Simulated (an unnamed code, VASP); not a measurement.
**Two plane-wave programs on SiC**

File INCAR:

```
SYSTEM = SiC
ALGO = Normal ; EDIFF = 1E-6
ENCUT = 600 ; GGA = PS
GGA_COMPAT = .False. ; ISIF = 2
ISMEAR = 0 ; LASPH = .True.
LCHARG = .False. ; LREAL = .False.
LWAVE = .False. ; NBANDS = 11
NELM = 120 ; PREC = Accurate
SIGMA = 0.01
```

KPOINTS

```
k-points
0
Gamma
  10 10 10
  0 0 0
```

File POSCAR:

```
SiC
1.0
    0.0000000000      2.1842326346      2.1566458813
    2.1842326346      0.0000000000      2.1566458813
    2.1842326346      2.1842326346      0.0000000000
Si C
1 1
Direct
    0.0000000000      0.0000000000      0.0000000000
    0.2500000000      0.2500000000      0.2500000000
```

Input for the unnamed code:

```yaml
crystal:
  lattice:
    - [0.0, 2.1842326346, 2.1566458813]
    - [2.1842326346, 0.0, 2.1566458813]
    - [2.1842326346, 2.1842326346, 0.0]
  atoms:
    - { symbol: Si, position: [0.0, 0.0, 0.0] }
    - { symbol: C, position: [0.25, 0.25, 0.25] }
basis:
  ecutwfc: 420
kpoints:
  mp_grid: { grid: [10, 10, 10] }
  band_path:
    path:
      - [0.0, 0.0, 0.0]
      - [0.0, 0.0, 0.0]
      - [0.0, 0.0, 0.0]
      - [0.0, 0.0, 0.0]
      - [0.0, 0.0, 0.0]
      - [0.0, 0.0, 0.0]
      - [0.0, 0.0, 0.0]
      - [0.0, 0.0, 0.0]
      - [0.0, 0.0, 0.0]
      - [0.0, 0.0, 0.0]
      - [0.0, 0.0, 0.0]
      - [0.0, 0.0, 0.0]
      - [0.0, 0.0, 0.0]
      - [0.0, 0.0, 0.0]
      - [0.0, 0.0, 0.0]
      - [0.0, 0.0, 0.0]
      - [0.0, 0.0, 0.0]
      - [0.0, 0.0, 0.0]
      - [0.0, 0.0, 0.0]
      - [0.0, 0.0, 0.0]
      - [0.0, 0.0, 0.0]
      - [0.0, 0.0, 0.0]
      - [0.0, 0.0, 0.0]
      - [0.0, 0.0, 0.0]
      - [0.0, 0.0, 0.0]
      - [0.0, 0.0, 0.0]
      - [0.3, 0.3, 0.0]
      - [0.3166666667, 0.3166666667, 0.0]
      - [0.3333333333, 0.3333333333, 0.0]
      - [0.35, 0.35, 0.0]
      - [0.3666666667, 0.3666666667, 0.0]
      - [0.3833333333, 0.3833333333, 0.0]
      - [0.4, 0.4, 0.0]
      - [0.4166666667, 0.4166666667, 0.0]
      - [0.4333333333, 0.4333333333, 0.0]
      - [0.45, 0.45, 0.0]
      - [0.4666666667, 0.4666666667, 0.0]
      - [0.4833333333, 0.4833333333, 0.0]
      - [0.5, 0.5, 0.0]
      - [0.0, 0.3, 0.3]
      - [0.0, 0.3166666667, 0.3166666667]
      - [0.0, 0.3333333333, 0.3333333333]
      - [0.0, 0.35, 0.35]
      - [0.0, 0.3666666667, 0.3666666667]
      - [0.0, 0.3833333333, 0.3833333333]
      - [0.0, 0.4, 0.4]
      - [0.0, 0.4166666667, 0.4166666667]
      - [0.0, 0.4333333333, 0.4333333333]
      - [0.0, 0.45, 0.45]
      - [0.0, 0.4666666667, 0.4666666667]
      - [0.0, 0.4833333333, 0.4833333333]
      - [0.0, 0.5, 0.5]
      - [0.5, 0.5, 0.5]
      - [0.5, 0.5, 0.5]
      - [0.5, 0.5, 0.5]
      - [0.5, 0.5, 0.5]
      - [0.5, 0.5, 0.5]
      - [0.5, 0.5, 0.5]
      - [0.5, 0.5, 0.5]
      - [0.5, 0.5, 0.5]
      - [0.5, 0.5, 0.5]
      - [0.5, 0.5, 0.5]
      - [0.5, 0.5, 0.5]
      - [0.5, 0.5, 0.5]
      - [0.5, 0.5, 0.5]
      - [0.0, 0.0, 0.5]
      - [0.0, 0.0, 0.5]
      - [0.0, 0.0, 0.5]
      - [0.0, 0.0, 0.5]
      - [0.0, 0.0, 0.5]
      - [0.0, 0.0, 0.5]
      - [0.0, 0.0, 0.5]
      - [0.0, 0.0, 0.5]
      - [0.0, 0.0, 0.5]
      - [0.0, 0.0, 0.5]
      - [0.0, 0.0, 0.5]
      - [0.0, 0.0, 0.5]
      - [0.0, 0.0, 0.5]
    npoints: 1
hamiltonian:
  xc: pbesol
scf:
  occupations: { method: fixed }
  n_extra_bands: 5
output:
  eigenvalues: true
```

Alike in both runs: task single point; functional PBEsol; k mesh 10 × 10 × 10; no spin polarisation.

```csv
,VASP,unnamed code
version,VASP 6.6.1,unnamed code
potentials or method,"VASP PAW PBE potentials, release 64 (Si, C)","scalar-relativistic, plane waves, PAW"
plane-wave cutoff (eV),600,420
occupations,"gaussian, width 0.01 eV",fixed
valence electrons in the cell,8,8
```

|  | VASP | unnamed code | unnamed code less VASP |
| --- | --- | --- | --- |
| gap on the k mesh at the Fermi level (eV) | 1.10 | 1.11 | +0.010 |
| least direct gap on the mesh (eV) | 4.43 | 4.44 | +0.009 |

VASP's potentials were made for PBE, not for PBEsol.

Time and hardware:

|  | unnamed code | VASP |
| --- | --- | --- |
| wall time | 0.72 s | not given |
| run on | 4 threads | 1 core |
| processor | Intel Xeon 6975P-C (Granite Rapids) | Intel Xeon 8259CL |
| launch command | `dft run input.yaml --threads 4 --pin off --max-ram 8192MiB --backend cpu --events-out ev --progress --plain --runs-dir out` | `mpirun -np 1 vasp_std > vasp.out` |

Each run was timed once on a shared host, so it is rough. A run may also have computed things that aren't shown. The unnamed code was a development build. These times show the scale of the cost.
